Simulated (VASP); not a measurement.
Set up this calculation in VASP 6.6.1, as the native input.

```
Task                   : single point
Functional             : PBE
Potentials or basis    : VASP PAW PBE potentials, release 64 (P)
Cutoff                 : 500 eV
k mesh                 : 14 × 14 × 14
Occupations            : gaussian, width 0.1 eV
Spin                   : no spin polarisation
Dipole correction      : no
Further INCAR settings : ALGO = Normal; EDIFF = 1e-06; NBANDS = 14
```

The structure of P lies in POSCAR:

```
P
1.0
   -2.3363776196      2.3363776196      2.3363776196
    2.3363776196     -2.3363776196      2.3363776196
    2.3363776196      2.3363776196     -2.3363776196
P
3
Direct
    0.0000000000      0.5000000000      0.5000000000
    0.5000000000      0.0000000000      0.5000000000
    0.5000000000      0.5000000000      0.0000000000
```

This isn't the form of P at room conditions, which is orthorhombic.

One way to write it, as run:

INCAR

```
SYSTEM = P
PREC = Accurate
ENCUT = 500
EDIFF = 1E-6
ISMEAR = 0
SIGMA = 0.1
LREAL = .FALSE.
LASPH = .TRUE.
NELM = 120
ALGO = Normal
ISIF = 2
LWAVE = .FALSE.
LCHARG = .FALSE.
GGA = PE
NBANDS = 14
GGA_COMPAT = .FALSE.
```

KPOINTS

```
regular mesh
0
G
  14 14 14
  0 0 0
```

Potentials or basis: VASP PAW PBE potentials, release 64 (P).

Launch:

```bash
$ cat potpaw_PBE.64/P/POTCAR > POTCAR
$ mpirun -np 1 vasp_std > vasp.out
```

Results of the run:

The pressure is -0.2 GPa and the band gap on the k mesh is zero (an odd number of electrons rules out a gap without spin polarisation).

Caveat: an odd number of electrons without spin polarisation forces a metal; a magnetic or distorted state may lie lower.

Wall time 50 s on 1 thread of Intel Xeon 8481C, on a shared host, peak memory 0.19 GiB.
